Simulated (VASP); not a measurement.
Al8H: single point with PBE

Al8H, a slab with vacuum:

```
Al H
1.0
     2.85354    0.00000    0.00000
    -1.42677    2.47124    0.00000
     0.00000    0.00000   31.97493
Al H
8 1
Direct
  0.33333 0.66667 0.12510
  0.00000 0.00000 0.19845
  0.66667 0.33333 0.27180
  0.00000 0.00000 0.34515
  0.33333 0.66667 0.41792
  0.00000 0.00000 0.49166
  0.66667 0.33333 0.56541
  0.89039 0.96354 0.64165
  0.50000 0.33333 0.67494
```

* Program: VASP 6.6.1
* Task: single point
* Functional: PBE
* Potentials or basis: VASP PAW PBE potentials, release 64 (Al, H)
* Cutoff: 520 eV
* k mesh: 9 × 9 × 1
* Occupations: gaussian, width 0.1 eV
* Spin: no spin polarisation
* Dipole correction: yes
* Further INCAR settings: ALGO = Normal; EDIFF = 1e-07; NBANDS = 22

```json
{
 "Largest force": "0.078 eV/Å",
 "Band gap on the k mesh": "zero (an odd number of electrons rules out a gap without spin polarisation)"
}
```

Forces on the atoms (eV/Å):
```
Al   0.003 -0.002 -0.062
Al   0.003  0.003  0.004
Al  -0.001  0.000 -0.016
Al   0.001 -0.005  0.012
Al  -0.029  0.007  0.072
Al  -0.002 -0.013 -0.028
Al   0.012 -0.017  0.038
Al  -0.005 -0.003 -0.017
H    0.018  0.030 -0.002
```

Levels at points of the mesh, in eV from the Fermi level:
```csv
k point,band 9,band 10,band 11,band 12,band 13,band 14,band 15,band 16
"(0.00, 0.00, 0.00)",-4.41,-2.86,-1.22,0.50,2.14,3.38,3.85,4.88
```

It took 8.7 min on 1 thread of Intel Xeon 8481C, with other jobs on the host, peak memory 0.45 GiB.
